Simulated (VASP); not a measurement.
## Fe: single point with revPBE

Crystal: Fe.

```xyz
2
Lattice="2.4405 0.0000 0.0000 -1.2203 2.1136 0.0000 0.0000 0.0000 3.8597" Properties=species:S:1:pos:R:3 pbc="T T T"
Fe    0.0000    1.4090    0.9649
Fe    1.2203    0.7045    2.8948
```

This isn't the form of Fe at room conditions, which is bcc.

```
Program             : VASP 6.6.1
Task                : single point
Functional          : revPBE
Potentials or basis : VASP PAW PBE potentials, release 64 (Fe)
Cutoff              : 600 eV
k mesh              : 16 × 16 × 9
Occupations         : fermi-dirac, width 0.1 eV
Spin                : no spin polarisation
```

```
Pressure               : 11.5 GPa
Band gap on the k mesh : zero (bands 8 and 9 overlap by 1.94 eV)
```

Stress tensor (GPa, compression positive):
```
11.37  0.00  0.00
 0.00 11.37  0.00
 0.00  0.00 11.65
```

Levels at points of the mesh, in eV from the Fermi level:
```csv
k point,band 4,band 5,band 6,band 7,band 8,band 9,band 10,band 11,band 12,band 13
"(0.00, 0.00, 0.00)",-1.70,-1.57,-1.22,-1.22,-0.87,-0.87,0.54,0.74,0.74,9.02
"(0.50, 0.00, 0.00)",-2.09,-2.01,-1.56,-1.09,0.85,1.08,1.11,2.76,4.97,11.50
```

Wall time 27 s on 1 thread of Intel(R) Xeon(R) Platinum 8559C (Emerald Rapids), with other jobs on the host, peak memory 0.17 GiB.

Caveat: the cell stands under pressure; the PAW data sets were made with another functional, which shifts forces and pressure a little; the run has no spin polarisation. Spin polarisation is off, so any magnetic state and its effect on volume and gap are missing.
